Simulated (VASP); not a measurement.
TeAs2:

```
CELL_PARAMETERS angstrom
-3.53843 3.61132 2.92048
3.60296 -3.63373 3.02563
3.48399 3.57929 -2.94758
ATOMIC_POSITIONS crystal
Te 0.75349 0.24899 0.50059
Te 0.99626 0.00879 0.00051
As 0.37670 0.62122 0.25295
As 0.35678 0.11904 0.74383
As 0.37300 0.62734 0.76338
As 0.87002 0.62887 0.24902
```

Base run:

- Program: VASP 6.6.1
- Functional: PBE
- Potentials or basis: VASP PAW PBE potentials, release 64 (Te, As)
- Cutoff: 520 eV
- k mesh: 4 × 4 × 4
- Occupations: gaussian, width 0.1 eV
- Spin: no spin polarisation

Its results: band gap on the k mesh zero (band 16 reaches 5.70 eV, above the bottom of band 17 at 5.16 eV); pressure -2.3 GPa; largest force 0.502 eV/Å.

Question: The run is repeated on the same cell with these changes: k mesh from 4 × 4 × 4 to 1 × 1 × 1; further incar settings from ALGO = Normal; EDIFF = 1e-06; NBANDS = 25 to ALGO = Normal; EDIFF = 1e-07; NBANDS = 25. What comes out?

Answer: Band gap on the k mesh 1.95 eV; pressure -15.6 GPa; largest force 0.535 eV/Å.

Caveats: some runs use coarse meshes; spin-orbit coupling is left out, which moves the levels of the heavy elements.

A k mesh can miss the band edges.

Time and hardware: of two timed runs behind this (PBE single point; inputs of 6 atoms), the shorter took 16 s of wall time and the longer 1.9 min, on one MPI rank of Intel Xeon Platinum 8559C (Emerald Rapids). Launch command of the longer: `mpirun -np 1 vasp_std > vasp.out`. The hosts were shared with other jobs, which can slow a run.
